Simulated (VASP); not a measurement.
# Mn (P6_3/mmc) in VASP: notebook, part 2 of 4

VASP 6.6.1. Earlier steps stand in the parts before.

### 3 Single point, LDA

This run uses another cell than the first one, of 10.05 Å³/atom, 0.893 times its volume.

INCAR reads:

```
SYSTEM = Mn
PREC = Accurate
ENCUT = 520
EDIFF = 1E-6
ISMEAR = -1
SIGMA = 0.1
LREAL = .FALSE.
LASPH = .TRUE.
NELM = 80
ALGO = Normal
ISIF = 2
LWAVE = .FALSE.
LCHARG = .FALSE.
GGA = CA
NBANDS = 34
```

KPOINTS reads:

```
Automatic mesh
0
G
  19 19 6
  0 0 0
```

POSCAR reads:

```
Mn
1.0
    2.4340047625      0.0000000000      0.0000000000
   -1.2170023812      2.1079099573      0.0000000000
    0.0000000000      0.0000000000      7.8377764739
Mn
4
Direct
    1.0000000000      0.0000000000      1.0000000000
    1.0000000000      1.0000000000      0.5000000000
    0.3333333333      0.6666666667      0.2500000000
    0.6666666667      0.3333333333      0.7500000000
```

Potentials or basis: VASP PAW LDA potentials, release 64 (Mn_pv).

Run with:

```
> cat potpaw_LDA.64/Mn_pv/POTCAR > POTCAR
> mpirun -np 1 vasp_std > vasp.out
```

OUTCAR:

```text
SYSTEM = Mn
   PREC = Accurate
   ENCUT = 520
   EDIFF = 1E-6
   ISMEAR = -1
   LREAL = .FALSE.
   LASPH = .TRUE.
   NELM = 80
   ISIF = 2
   GGA = CA

 ion  position               nearest neighbor table
   1  0.000  0.000  0.000-   3 2.41   4 2.41   4 2.41   3 2.41   4 2.41   3 2.41
   2  0.000  0.000  0.500-   3 2.41   4 2.41   4 2.41   3 2.41   4 2.41   3 2.41
   3  0.333  0.667  0.250-   1 2.41   2 2.41   1 2.41   2 2.41   1 2.41   2 2.41
   4  0.667  0.333  0.750-   1 2.41   2 2.41   1 2.41   2 2.41   1 2.41   2 2.41

  LATTYP: Found a hexagonal cell.
 ALAT       =     2.4340047625
 C/A-ratio  =     3.2201155046

  Lattice vectors:

 A1 = (   2.4340047625,   0.0000000000,   0.0000000000)
 A2 = (  -1.2170023812,   2.1079099573,   0.0000000000)
 A3 = (   0.0000000000,   0.0000000000,   7.8377764739)

Analysis of symmetry for initial positions (statically):
=====================================================================
 Subroutine PRICEL returns:
 Original cell was already a primitive cell.

 Routine SETGRP: Setting up the symmetry group for a
 hexagonal supercell.

 Subroutine GETGRP returns: Found 24 space group operations
 (whereof 12 operations were pure point group operations)
 out of a pool of 24 trial point group operations.

The static configuration has the point symmetry D_3d.
 The point group associated with its full space group is D_6h.

Analysis of symmetry for dynamics (positions and initial velocities):
=====================================================================
 Subroutine PRICEL returns:
 Original cell was already a primitive cell.

 Routine SETGRP: Setting up the symmetry group for a
 hexagonal supercell.

 Subroutine GETGRP returns: Found 24 space group operations
 (whereof 12 operations were pure point group operations)
 out of a pool of 24 trial point group operations.

The dynamic configuration has the point symmetry D_3d.
 The point group associated with its full space group is D_6h.

 Subroutine INISYM returns: Found 24 space group operations
 (whereof 12 operations are pure point group operations),
 and found     1 'primitive' translations

----------------------------------------------------------------------------------------

                                     Primitive cell

  volume of cell :      40.2130

  direct lattice vectors                    reciprocal lattice vectors
     2.434004762  0.000000000  0.000000000     0.410845540  0.237201783  0.000000000
    -1.217002381  2.107909957  0.000000000     0.000000000  0.474403566  0.000000000
     0.000000000  0.000000000  7.837776474     0.000000000  0.000000000  0.127587206

  length of vectors
     2.434004762  2.434004763  7.837776474     0.474403566  0.474403566  0.127587206

  position of ions in fractional coordinates (direct lattice)
     0.000000000  0.000000000  0.000000000
     0.000000000  0.000000000  0.500000000
     0.333333333  0.666666667  0.250000000
     0.666666667  0.333333333  0.750000000

  ion indices of the primitive-cell ions
   primitive index   ion index
                 1           1
                 2           2
                 3           3
                 4           4

----------------------------------------------------------------------------------------

 KPOINTS: Automatic mesh

Automatic generation of k-mesh.
 Grid dimensions read from file:
 generate k-points for:   19   19    6

 Generating k-lattice:

  Cartesian coordinates                     Fractional coordinates (reciprocal lattice)
     0.021623449  0.012484304  0.000000000     0.052631579  0.000000000  0.000000000
     0.000000000  0.024968609  0.000000000     0.000000000  0.052631579  0.000000000
     0.000000000  0.000000000  0.021264534     0.000000000  0.000000000  0.166666667

  Length of vectors
     0.024968609  0.024968609  0.021264534

  Shift w.r.t. Gamma in fractional coordinates (k-lattice)
     0.000000000  0.000000000  0.000000000

 Subroutine IBZKPT returns following result:
 ===========================================

 Found    160 irreducible k-points:

 Following reciprocal coordinates:
            Coordinates               Weight
  0.000000  0.000000  0.000000      1.000000
  0.052632 -0.000000  0.000000      6.000000
  0.105263 -0.000000  0.000000      6.000000
  0.157895  0.000000  0.000000      6.000000
  0.210526  0.000000  0.000000      6.000000
  0.263158 -0.000000  0.000000      6.000000
[... 16 lines left out ...]
  0.263158  0.105263  0.000000     12.000000
  0.315789  0.105263  0.000000     12.000000
 [... further k-points ...]
   k-points           NKPTS =    160   k-points in BZ     NKDIM =    160   number of bands    NBANDS=     34
   number of dos      NEDOS =    301   number of ions     NIONS =      4
   total plane-waves  NPLWV =  19440
   dimension x,y,z NGX =    18 NGY =   18 NGZ =   60
   dimension x,y,z NGXF=    36 NGYF=   36 NGZF=  120
   ions per type =               4
   NGX,Y,Z   is equivalent  to a cutoff of  12.29, 12.29, 12.73 a.u.
   NGXF,Y,Z  is equivalent  to a cutoff of  24.59, 24.59, 25.45 a.u.
 SYSTEM =  Mn
   PREC   = accura    normal or accurate (medium, high low for compatibility)
   ISTART =      0    job   : 0-new  1-cont  2-samecut
   ICHARG =      2    charge: 1-file 2-atom 10-const
   ISPIN  =      1    spin polarized calculation?
   LNONCOLLINEAR =      F non collinear calculations
   LSORBIT =      F    spin-orbit coupling
   LASPH  =      T    aspherical Exc in radial PAW
   ENCUT  =  520.0 eV  38.22 Ry    6.18 a.u.   4.53  4.53 14.57*2*pi/ulx,y,z
   NELM   =     80;   NELMIN=  2; NELMDL= -5     # of ELM steps
   EDIFF  = 0.1E-05   stopping-criterion for ELM
   LREAL  =      F    real-space projection
   EDIFFG = 0.1E-04   stopping-criterion for IOM
   NSW    =      0    number of steps for IOM
   IBRION =     -1    ionic relax: 0-MD 1-quasi-New 2-CG
   NFREE  =      0    steps in history (QN), initial steepest desc. (CG)
   ISIF   =      2    stress and relaxation
   ISYM   =      2    0-nonsym 1-usesym 2-fastsym
   POTIM  = 0.5000    time-step for ionic-motion
   TEBEG  =    0.0;   TEEND  =   0.0 temperature during run
   PSTRESS=    0.0 pullay stress
   NELECT =      52.0000    total number of electrons
   NUPDOWN=      -1.0000    fix difference up-down
   EMIN   =  10.00;   EMAX   =-10.00  energy-range for DOS
   EFERMI =   0.00;   METHOD = LEGACY
   ISMEAR =    -1;   SIGMA  =   0.10  broadening in eV -4-tet -1-fermi 0-gaus
   EFERMI_NEDOS =   21; number of points for ismear=-14 and -15
   IALGO  =     38    algorithm
   IMIX   =      4    mixing-type and parameters
     AMIX     =   0.40;   BMIX     =  1.00
     AMIX_MAG =   1.60;   BMIX_MAG =  1.00
  volume/ion in A,a.u.               =      10.05        67.84
  Fermi-wavevector in a.u.,A,eV,Ry     =   1.783558  3.370435 43.281194  3.181078
  Thomas-Fermi vector in A             =   2.847721
   LORBIT       =      0    0 simple, 1 ext, 2 COOP (PROOUT), +10 PAW based schemes
   GGA     = CA    functional components
   LHFCALC =     F    Hartree Fock is set to
   AEXX    =    0.0000 exact exchange contribution
   IVDW    =     0    specifies the selected vdW correction
   LEPSILON=     F    determine dielectric tensor
   LRPA    =     F    only Hartree local field effects (RPA)
 non-spin polarized calculation
  energy-cutoff  :      520.00
  volume of cell :       40.21
 maximum number of plane-waves:      1110
 NGX is ok and might be reduce to    18
   NGX =  9   NGY =  9   NGZ = 29

 number of electron      52.0000008 magnetization

 Free energy of the ion-electron system (eV)
  ---------------------------------------------------
  ext. energy  EPLUGINS =         0.00000000
  ---------------------------------------------------
  free energy    TOTEN  =       -40.67632789 eV

  energy without entropy =      -40.51572061  energy(sigma->0) =      -40.59602425

 E-fermi :  11.2137     XC(G=0): -14.7816

 val. band max:       11.2118868090   @ k =   0.1053  -0.0000   0.0000
 cond. band min:      11.2157637718   @ k =   0.1579   0.0526   0.0000
 fundamental gap:      0.0038769628
 Fermi energy:        11.2137094336

 k-point     1 :       0.0000    0.0000    0.0000
  band No.  band energies     occupation
      1     -36.8621      2.00000
      2     -36.4068      2.00000
      3     -36.3332      2.00000
      4     -36.0047      2.00000
      5     -36.0047      2.00000
      6     -35.9393      2.00000
[... 26 lines left out ...]
     33      12.4667      0.00001
     34      12.4667      0.00001
[... 820 lines left out ...]
      4     -36.5096      2.00000
      5     -36.4859      2.00000
      6     -36.2240      2.00000
[... 26 lines left out ...]
     33      13.6495      0.00000
     34      14.5142      0.00000

 [... further k-points ...]
[... 5 lines left out ...]
  --------------------------------------------------------------------------------------
  -------------------------------------------------------------------------------------
  Total        0.1312049      0.1312049      0.0759456      0.0000000      0.0000000      0.0000000
  in kB        5.2275034      5.2275034      3.0258464      0.0000000      0.0000000      0.0000000
  external PRESSURE =       4.4936177 kB  Pullay stress =       0.0000000 kB

 VOLUME and BASIS-vectors are now :
 -----------------------------------------------------------------------------
  energy-cutoff  :      520.00
  volume of cell :       40.21
      direct lattice vectors                 reciprocal lattice vectors
     2.434004762  0.000000000  0.000000000     0.410845540  0.237201783  0.000000000
    -1.217002381  2.107909957  0.000000000     0.000000000  0.474403566  0.000000000
     0.000000000  0.000000000  7.837776474     0.000000000  0.000000000  0.127587206

 POSITION                                       TOTAL-FORCE (eV/Angst)
 -----------------------------------------------------------------------------------
      0.00000      0.00000      0.00000         0.000000      0.000000      0.000000
      0.00000      0.00000      3.91889         0.000000      0.000000      0.000000
     -0.00000      1.40527      1.95944         0.000000     -0.000000     -0.000000
      1.21700      0.70264      5.87833        -0.000000      0.000000      0.000000
 -----------------------------------------------------------------------------------
    total drift:                                0.000000     -0.000000      0.000000

  FREE ENERGIE OF THE ION-ELECTRON SYSTEM (eV)
  ---------------------------------------------------
  free  energy   TOTEN  =       -40.6763278908 eV

  energy  without entropy=      -40.5157206055  energy(sigma->0) =      -40.59602425
```

OSZICAR:

```text
N       E                     dE             d eps       ncg     rms          rms(c)
DAV:   1     0.619329634122E+03    0.61933E+03   -0.29400E+04 11440   0.218E+03
DAV:   2    -0.623502586513E+01   -0.62556E+03   -0.60581E+03 10898   0.587E+02
DAV:   3    -0.461761699577E+02   -0.39941E+02   -0.38020E+02 11684   0.166E+02
DAV:   4    -0.473919816458E+02   -0.12158E+01   -0.11902E+01 12388   0.285E+01
DAV:   5    -0.474170148940E+02   -0.25033E-01   -0.24992E-01 12054   0.428E+00    0.288E+01
DAV:   6    -0.409079505505E+02    0.65091E+01   -0.46515E+01 11360   0.609E+01    0.322E+00
DAV:   7    -0.408110287643E+02    0.96922E-01   -0.15658E+00 11912   0.142E+01    0.438E+00
DAV:   8    -0.407342602298E+02    0.76769E-01   -0.51174E-01 13016   0.905E+00    0.176E+00
DAV:   9    -0.406792993548E+02    0.54961E-01   -0.43175E-02 12468   0.265E+00    0.418E-01
DAV:  10    -0.406763274205E+02    0.29719E-02   -0.81796E-03 11912   0.682E-01    0.915E-02
DAV:  11    -0.406763223451E+02    0.50754E-05   -0.26982E-04 11172   0.153E-01    0.409E-02
DAV:  12    -0.406763293001E+02   -0.69551E-05   -0.32975E-05 11606   0.656E-02    0.141E-02
DAV:  13    -0.406763281773E+02    0.11228E-05   -0.47992E-06 10020   0.223E-02    0.609E-03
DAV:  14    -0.406763278908E+02    0.28653E-06   -0.65539E-07  5558   0.100E-02
   1 F= -.40676328E+02 E0= -.40596024E+02  d E =-.160607E+00
```

stdout:

```text
POSCAR found type information on POSCAR Mn
 POSCAR found :  1 types and       4 ions
 scaLAPACK will be used
 LDA part: xc-table for (Slater(with rela. corr.)+CA(PZ))
 , standard interpolation
 POSCAR, INCAR and KPOINTS ok, starting setup
 FFT: planning ... GRIDC
 FFT: planning ... GRID_SOFT
 FFT: planning ... GRID
 WAVECAR not read
 entering main loop
```

It took 1.9 min on 1 thread of Intel Xeon 6975P-C (Granite Rapids), shared host; peak memory 0.25 GiB.

What came out:

* Free energy: -40.6763 eV
* Pressure: 0.4 GPa
* Band gap on the k mesh: zero (band 26 reaches 12.64 eV, above the bottom of band 27 at 10.30 eV)

Caveat: the run has no spin polarisation. Spin polarisation is off, so any magnetic state and its effect on volume and gap are missing.

### 4 Single point, LDA, collinear spin, ferromagnetic start

This run uses another cell than the first one, of 10.04 Å³/atom, 0.892 times its volume.

INCAR reads:

```
PREC = Accurate
ENCUT = 520
EDIFF = 1E-6
ISMEAR = -1
SIGMA = 0.05
LREAL = F
LASPH = T
NELM = 150
ALGO = Normal
ISIF = 2
LWAVE = F
LCHARG = F
ISPIN = 2
MAGMOM = 3 3 3 3
LORBIT = 11
LMAXMIX = 4
NBANDS = 38
```

KPOINTS reads:

```
regular mesh
0
Gamma
  14 14 4
```

POSCAR reads:

```
Mn
1.0
    2.4327818462      0.0000000000      0.0000000000
   -1.2163909231      2.1068508807      0.0000000000
    0.0000000000      0.0000000000      7.8384819158
Mn
4
Direct
    1.0000000000      1.0000000000      1.0000000000
    1.0000000000      0.0000000000      0.5000000000
    0.3333333333      0.6666666667      0.2500000000
    0.6666666667      0.3333333333      0.7500000000
```

Potentials or basis: VASP PAW LDA potentials, release 64 (Mn_pv).

Run with:

```
> cat potpaw_LDA.64/Mn_pv/POTCAR > POTCAR
> mpirun -np 1 vasp_std > vasp.out
```

OUTCAR:

```text
PREC = Accurate
   ENCUT = 520
   EDIFF = 1E-6
   ISMEAR = -1
   LREAL = F
   LASPH = T
   NELM = 150
   ISIF = 2
   ISPIN = 2
   LORBIT = 11

 ion  position               nearest neighbor table
   1  0.000  0.000  0.000-   3 2.41   4 2.41   4 2.41   3 2.41   4 2.41   3 2.41
   2  0.000  0.000  0.500-   3 2.41   4 2.41   4 2.41   3 2.41   4 2.41   3 2.41
   3  0.333  0.667  0.250-   1 2.41   2 2.41   1 2.41   2 2.41   1 2.41   2 2.41
   4  0.667  0.333  0.750-   1 2.41   2 2.41   1 2.41   2 2.41   1 2.41   2 2.41

  LATTYP: Found a hexagonal cell.
 ALAT       =     2.4327818462
 C/A-ratio  =     3.2220241729

  Lattice vectors:

[... 2199 lines left out ...]
    -1.216390923  2.106850881  0.000000000     0.000000000  0.474642040  0.000000000
     0.000000000  0.000000000  7.838481916     0.000000000  0.000000000  0.127575723

 POSITION                                       TOTAL-FORCE (eV/Angst)
 -----------------------------------------------------------------------------------
      0.00000      0.00000      0.00000        -0.000000      0.000000      0.000000
      0.00000      0.00000      3.91924        -0.000000      0.000000      0.000000
     -0.00000      1.40457      1.95962        -0.000000      0.000000     -0.000000
      1.21639      0.70228      5.87886         0.000000     -0.000000      0.000000
 -----------------------------------------------------------------------------------
    total drift:                                0.000000     -0.000000      0.000000

  FREE ENERGIE OF THE ION-ELECTRON SYSTEM (eV)
  ---------------------------------------------------
  free  energy   TOTEN  =       -40.6159800423 eV

  energy  without entropy=      -40.5774956403  energy(sigma->0) =      -40.59673784

 total charge

# of ion       s       p       d       tot
------------------------------------------
    1        0.454   6.442   5.250  12.146
    2        0.454   6.442   5.250  12.146
    3        0.455   6.443   5.236  12.135
    4        0.455   6.443   5.236  12.135
--------------------------------------------------
tot          1.819  25.770  20.972  48.562

 magnetization (x)

# of ion       s       p       d       tot
------------------------------------------
    1        0.000   0.000   0.000   0.000
    2        0.000   0.000   0.000   0.000
    3       -0.000  -0.000  -0.000  -0.000
    4       -0.000  -0.000  -0.000  -0.000
--------------------------------------------------
tot         -0.000   0.000   0.000   0.000
```

Wall time 6.2 min (1 thread of Oxide Virtual Turin-like, shared host); peak memory 0.21 GiB.

What came out:

* Free energy: -40.6160 eV
* Pressure: 0.5 GPa
* Band gap on the k mesh: zero (filled and empty bands overlap)
* Net moment: 0.00 μB per cell
* Valence electrons inside the program's atomic spheres: Mn 12.15, 12.13

Caveat: the starting moments collapsed, and a magnetic state may lie lower.

[end of part 2 of 4]
